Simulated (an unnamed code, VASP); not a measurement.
**BeTe in VASP and in the unnamed code**

```xyz
2
Lattice="0.0000 2.6803 2.6803 2.6803 0.0000 2.6803 2.6803 2.6803 0.0000" Properties=species:S:1:pos:R:3 pbc="T T T"
Be    2.6803    2.6803    2.6803
Te    0.0000    0.0000    0.0000
```

Alike in both runs: task single point; functional PBE0; k mesh 5 × 5 × 5; occupations fermi-dirac, width 0.05 eV; no spin polarisation.

|  | VASP | unnamed code |
| --- | --- | --- |
| version | VASP 6.6.1 | unnamed code |
| potentials or method | VASP PAW PBE potentials, release 64 (Be, Te) | unnamed-code PAW |
| plane-wave cutoff (eV) | 520 | 420 |
| valence electrons in the cell | 8 | 18 |

VASP gave:

| Quantity | Value |
| --- | --- |
| gap on the k mesh at the Fermi level (eV) | none |
| pressure (GPa) | -1.0 |

Problem. Estimate the unnamed code's values.

Solution. gap on the k mesh at the Fermi level (eV): none; pressure (GPa): -0.7.

A gap of «none» marks a metal or a gap that the smearing closes. VASP's potentials hold 8 valence electrons a cell and the unnamed code's 18, so a difference there can come from the potentials and not from the codes.

The k mesh is coarse, so the values compare programs but aren't converged. Spin-orbit coupling is off throughout.

Run times:

|  | VASP | unnamed code |
| --- | --- | --- |
| wall time | not given | 11 s |
| run on | 1 core | 2 threads |
| processor | AMD EPYC 7R43 (Zen 3) | Arm Neoverse V1 |
| launch command | `mpirun -np 1 vasp_std > vasp.out` | `dft run input.yaml --threads 2 --pin off --max-ram 5632MiB --backend cpu --events-out ev --progress --plain --runs-dir out` |

Each time is that of a single run on a host shared with other jobs, which can slow it. A run may also have computed things that aren't shown. The unnamed code was a development build.
